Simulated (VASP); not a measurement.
# MoS2 in VASP: single point with LDA

Aim: the single point of MoS2 with LDA.

All numbers are computed with VASP 6.6.1; they aren't measurements. Logs are shortened: lines on timing, memory, paths and dates and some standing lists are left out, and cuts for length are marked.

## 1. The cell of the first run

The cell holds a slab with vacuum, 3 atoms: a = 3.151 Å, b = 3.151 Å, c = 24.320 Å, α = 90.00°, β = 90.00°, γ = 120.00°.

## 2. Single point, LDA

INCAR reads:

```
ALGO = Normal ; DIPOL = 0.5 0.5 0.374
EDIFF = 1E-6 ; ENCUT = 400
GGA = CA ; GGA_COMPAT = F
IDIPOL = 3 ; ISIF = 2
ISMEAR = 0 ; LASPH = T
LCHARG = T ; LDIPOL = T
LELF = T ; LREAL = F
LVACPOTAV = T ; LVHAR = T
LWAVE = F ; NBANDS = 20
NELM = 120 ; NELMDL = -8
PREC = Accurate ; SIGMA = 0.04
```

KPOINTS reads:

```
k-points
0
Gamma
  12 12 1
```

POSCAR reads:

```
MoS2
1.0
    3.1506984218      0.0000000000      0.0000000000
   -1.5753492109      2.7285848729      0.0000000000
    0.0000000000      0.0000000000     24.3200000000
S Mo
2 1
Direct
    0.6666666667      0.3333333333      0.3105180128
    0.6666666667      0.3333333333      0.4373698798
    0.3333333333      0.6666666667      0.3739513742
```

Potentials or basis: VASP PAW LDA potentials, release 64 (S, Mo_sv).

Started as:

```bash
$ cat potpaw_LDA.64/S/POTCAR potpaw_LDA.64/Mo_sv/POTCAR > POTCAR
$ mpirun -np 1 vasp_std > vasp.out
```

OUTCAR:

```text
EDIFF = 1E-6
   ENCUT = 400
   GGA = CA
   ISIF = 2
   ISMEAR = 0
   LASPH = T
   LREAL = F
   NELM = 120
   NELMDL = -8
   PREC = Accurate

 ion  position               nearest neighbor table
   1  0.667  0.333  0.311-   3 2.39   3 2.39   3 2.39
   2  0.667  0.333  0.437-   3 2.38   3 2.38   3 2.38
   3  0.333  0.667  0.374-   2 2.38   2 2.38   2 2.38   1 2.39   1 2.39   1 2.39

  LATTYP: Found a hexagonal cell.
 ALAT       =     3.1506984218
 C/A-ratio  =     7.7189234716

  Lattice vectors:

 A1 = (   3.1506984218,   0.0000000000,   0.0000000000)
 A2 = (  -1.5753492109,   2.7285848729,   0.0000000000)
 A3 = (   0.0000000000,   0.0000000000,  24.3200000000)

Analysis of symmetry for initial positions (statically):
=====================================================================
 Subroutine PRICEL returns:
 Original cell was already a primitive cell.

 Routine SETGRP: Setting up the symmetry group for a
 hexagonal supercell.

 Subroutine GETGRP returns: Found  6 space group operations
 (whereof  6 operations were pure point group operations)
 out of a pool of 24 trial point group operations.

The static configuration has the point symmetry C_3v.

Analysis of symmetry for dynamics (positions and initial velocities):
=====================================================================
 Subroutine PRICEL returns:
 Original cell was already a primitive cell.

 Routine SETGRP: Setting up the symmetry group for a
 hexagonal supercell.

 Subroutine GETGRP returns: Found  6 space group operations
 (whereof  6 operations were pure point group operations)
 out of a pool of 24 trial point group operations.

The dynamic configuration has the point symmetry C_3v.

 Subroutine INISYM returns: Found  6 space group operations
 (whereof  6 operations are pure point group operations),
 and found     1 'primitive' translations

----------------------------------------------------------------------------------------

                                     Primitive cell

  volume of cell :     209.0778

  direct lattice vectors                    reciprocal lattice vectors
     3.150698422  0.000000000  0.000000000     0.317389945  0.183245170  0.000000000
    -1.575349211  2.728584873  0.000000000     0.000000000  0.366490341  0.000000000
     0.000000000  0.000000000 24.320000000     0.000000000  0.000000000  0.041118421

  length of vectors
     3.150698422  3.150698422 24.320000000     0.366490341  0.366490341  0.041118421

  position of ions in fractional coordinates (direct lattice)
     0.666666667  0.333333333  0.310518013
     0.666666667  0.333333333  0.437369880
     0.333333333  0.666666667  0.373951374

  ion indices of the primitive-cell ions
   primitive index   ion index
                 1           1
                 2           2
                 3           3

----------------------------------------------------------------------------------------

 KPOINTS: k-points

Automatic generation of k-mesh.
 Grid dimensions read from file:
 generate k-points for:   12   12    1

 Generating k-lattice:

  Cartesian coordinates                     Fractional coordinates (reciprocal lattice)
     0.026449162  0.015270431  0.000000000     0.083333333  0.000000000  0.000000000
     0.000000000  0.030540862  0.000000000     0.000000000  0.083333333  0.000000000
     0.000000000  0.000000000  0.041118421     0.000000000  0.000000000  1.000000000

  Length of vectors
     0.030540862  0.030540862  0.041118421

  Shift w.r.t. Gamma in fractional coordinates (k-lattice)
     0.000000000  0.000000000  0.000000000

 Subroutine IBZKPT returns following result:
 ===========================================

 Found     19 irreducible k-points:

 Following reciprocal coordinates:
            Coordinates               Weight
  0.000000  0.000000  0.000000      1.000000
  0.083333  0.000000  0.000000      6.000000
  0.166667  0.000000  0.000000      6.000000
  0.250000  0.000000  0.000000      6.000000
  0.333333 -0.000000  0.000000      6.000000
  0.416667  0.000000  0.000000      6.000000
[... 11 lines left out ...]
  0.333333  0.250000  0.000000     12.000000
  0.333333  0.333333  0.000000      2.000000
   k-points           NKPTS =     19   k-points in BZ     NKDIM =     19   number of bands    NBANDS=     20
   number of dos      NEDOS =    301   number of ions     NIONS =      3
   total plane-waves  NPLWV =  92160
   dimension x,y,z NGX =    24 NGY =   24 NGZ =  160
   dimension x,y,z NGXF=    48 NGYF=   48 NGZF=  320
   ions per type =               2   1
   NGX,Y,Z   is equivalent  to a cutoff of  12.66, 12.66, 10.94 a.u.
   NGXF,Y,Z  is equivalent  to a cutoff of  25.33, 25.33, 21.87 a.u.
 SYSTEM =  unknown system
   PREC   = accura    normal or accurate (medium, high low for compatibility)
   ISTART =      0    job   : 0-new  1-cont  2-samecut
   ICHARG =      2    charge: 1-file 2-atom 10-const
   ISPIN  =      1    spin polarized calculation?
   LNONCOLLINEAR =      F non collinear calculations
   LSORBIT =      F    spin-orbit coupling
   LASPH  =      T    aspherical Exc in radial PAW
   ENCUT  =  400.0 eV  29.40 Ry    5.42 a.u.   5.14  5.14 39.66*2*pi/ulx,y,z
   NELM   =    120;   NELMIN=  2; NELMDL= -8     # of ELM steps
   EDIFF  = 0.1E-05   stopping-criterion for ELM
   LREAL  =      F    real-space projection
   EDIFFG = 0.1E-04   stopping-criterion for IOM
   NSW    =      0    number of steps for IOM
   IBRION =     -1    ionic relax: 0-MD 1-quasi-New 2-CG
   NFREE  =      0    steps in history (QN), initial steepest desc. (CG)
   ISIF   =      2    stress and relaxation
   ISYM   =      2    0-nonsym 1-usesym 2-fastsym
   POTIM  = 0.5000    time-step for ionic-motion
   TEBEG  =    0.0;   TEEND  =   0.0 temperature during run
   PSTRESS=    0.0 pullay stress
   NELECT =      26.0000    total number of electrons
   NUPDOWN=      -1.0000    fix difference up-down
   EMIN   =  10.00;   EMAX   =-10.00  energy-range for DOS
   EFERMI =   0.00;   METHOD = LEGACY
   ISMEAR =     0;   SIGMA  =   0.04  broadening in eV -4-tet -1-fermi 0-gaus
   EFERMI_NEDOS =   21; number of points for ismear=-14 and -15
   IALGO  =     38    algorithm
   IMIX   =      4    mixing-type and parameters
     AMIX     =   0.40;   BMIX     =  1.00
     AMIX_MAG =   1.60;   BMIX_MAG =  1.00
  volume/ion in A,a.u.               =      69.69       470.31
  Fermi-wavevector in a.u.,A,eV,Ry     =   0.817140  1.544171  9.084860  0.667718
  Thomas-Fermi vector in A             =   1.927535
   LORBIT       =      0    0 simple, 1 ext, 2 COOP (PROOUT), +10 PAW based schemes
   GGA     = CA    functional components
   LHFCALC =     F    Hartree Fock is set to
   AEXX    =    0.0000 exact exchange contribution
   IVDW    =     0    specifies the selected vdW correction
   LEPSILON=     F    determine dielectric tensor
   LRPA    =     F    only Hartree local field effects (RPA)
 non-spin polarized calculation
 Gauss-broadening in eV      SIGMA  =   0.04
  energy-cutoff  :      400.00
  volume of cell :      209.08
 maximum number of plane-waves:      3823
 NGX is ok and might be reduce to    24
   NGX = 11   NGY = 11   NGZ = 79

 dipolmoment           0.000000      0.000000     -0.000134 electrons x Angstroem

 number of electron      25.9999999 magnetization

 dipolmoment           0.000000      0.000000      0.000016 electrons x Angstroem

 Free energy of the ion-electron system (eV)
  ---------------------------------------------------
  ext. energy  EPLUGINS =         0.00000000
  ---------------------------------------------------
  free energy    TOTEN  =       -24.35715364 eV

  energy without entropy =      -24.35715364  energy(sigma->0) =      -24.35715364

 E-fermi :  -2.5914     XC(G=0):  -3.2421

 val. band max:       -2.8862218695   @ k =   0.0000   0.0000   0.0000
 cond. band min:      -1.1625243012   @ k =   0.3333   0.3333   0.0000
 fundamental gap:      1.7236975683
 Fermi energy:        -2.5913535861

 k-point     1 :       0.0000    0.0000    0.0000
  band No.  band energies     occupation
      1     -63.3255      2.00000
      2     -37.7021      2.00000
      3     -37.4469      2.00000
      4     -37.4469      2.00000
      5     -17.0500      2.00000
      6     -15.6379      2.00000
[... 12 lines left out ...]
     19       2.9216      0.00000
     20       3.3690      0.00000

 k-point     2 :       0.0833    0.0000    0.0000
  band No.  band energies     occupation
      1     -63.3225      2.00000
      2     -37.6963      2.00000
      3     -37.4763      2.00000
      4     -37.4535      2.00000
      5     -16.9411      2.00000
      6     -15.5957      2.00000
[... 12 lines left out ...]
     19       3.0586      0.00000
     20       3.5873      0.00000

 k-point     3 :       0.1667    0.0000    0.0000
  band No.  band energies     occupation
      1     -63.3143      2.00000
      2     -37.6805      2.00000
      3     -37.5562      2.00000
      4     -37.4716      2.00000
      5     -16.6314      2.00000
      6     -15.4761      2.00000
[... 12 lines left out ...]
     19       3.4562      0.00000
     20       4.0210      0.00000

 k-point     4 :       0.2500    0.0000    0.0000
  band No.  band energies     occupation
      1     -63.3031      2.00000
      2     -37.6640      2.00000
      3     -37.6587      2.00000
      4     -37.4964      2.00000
      5     -16.1728      2.00000
      6     -15.3004      2.00000
[... 314 lines left out ...]
 k-point    18 :       0.3333    0.2500    0.0000
  band No.  band energies     occupation
      1     -63.2765      2.00000
      2     -37.8010      2.00000
      3     -37.6695      2.00000
      4     -37.6069      2.00000
      5     -14.8476      2.00000
      6     -14.7634      2.00000
[... 12 lines left out ...]
     19       5.3882      0.00000
     20       6.4082      0.00000

 k-point    19 :       0.3333    0.3333    0.0000
  band No.  band energies     occupation
      1     -63.2750      2.00000
      2     -37.7696      2.00000
      3     -37.7187      2.00000
      4     -37.6040      2.00000
      5     -14.7631      2.00000
      6     -14.7204      2.00000
[... 12 lines left out ...]
     19       4.7408      0.00000
     20       6.6783      0.00000

------------------------ aborting loop because EDIFF is reached ----------------------------------------

  FORCE on cell =-STRESS in cart. coord.  units (eV):
  Direction    XX          YY          ZZ          XY          YZ          ZX
  --------------------------------------------------------------------------------------
  -------------------------------------------------------------------------------------
  Total       -0.9486811     -0.9486811     -0.0691419     -0.0000000      0.0000000      0.0000000
  in kB       -7.2698080     -7.2698080     -0.5298389     -0.0000000      0.0000000      0.0000000
  external PRESSURE =      -5.0231516 kB  Pullay stress =       0.0000000 kB

 VOLUME and BASIS-vectors are now :
 -----------------------------------------------------------------------------
  energy-cutoff  :      400.00
  volume of cell :      209.08
      direct lattice vectors                 reciprocal lattice vectors
     3.150698422  0.000000000  0.000000000     0.317389945  0.183245170  0.000000000
    -1.575349211  2.728584873  0.000000000     0.000000000  0.366490341  0.000000000
     0.000000000  0.000000000 24.320000000     0.000000000  0.000000000  0.041118421

 POSITION                                       TOTAL-FORCE (eV/Angst)
 -----------------------------------------------------------------------------------
      1.57535      0.90953      7.55180        -0.000000     -0.000000     -0.005402
      1.57535      0.90953     10.63684         0.000000     -0.000000      0.010973
     -0.00000      1.81906      9.09450        -0.000000      0.000000     -0.005571
 -----------------------------------------------------------------------------------
    total drift:                                0.000000     -0.000000      0.000237

  FREE ENERGIE OF THE ION-ELECTRON SYSTEM (eV)
  ---------------------------------------------------
  free  energy   TOTEN  =       -24.3571536435 eV

  energy  without entropy=      -24.3571536435  energy(sigma->0) =      -24.35715364

 vacuum level on the upper side and lower side of the slab         3.291         3.291
```

Run time: 2 min. Hardware: 1 thread of AMD EPYC 7R43 (Zen 3), shared host; peak memory 0.21 GiB.

What came out:

| Property | Result |
| --- | --- |
| Free energy | -24.3572 eV |
| Largest force | 0.011 eV/Å |
| Band gap on the k mesh | 1.72 eV (least direct gap 1.75 eV) |

Forces in eV/Å, atoms in the order of the input:
```
S    0.000  0.000 -0.005
S    0.000  0.000  0.011
Mo   0.000  0.000 -0.006
```
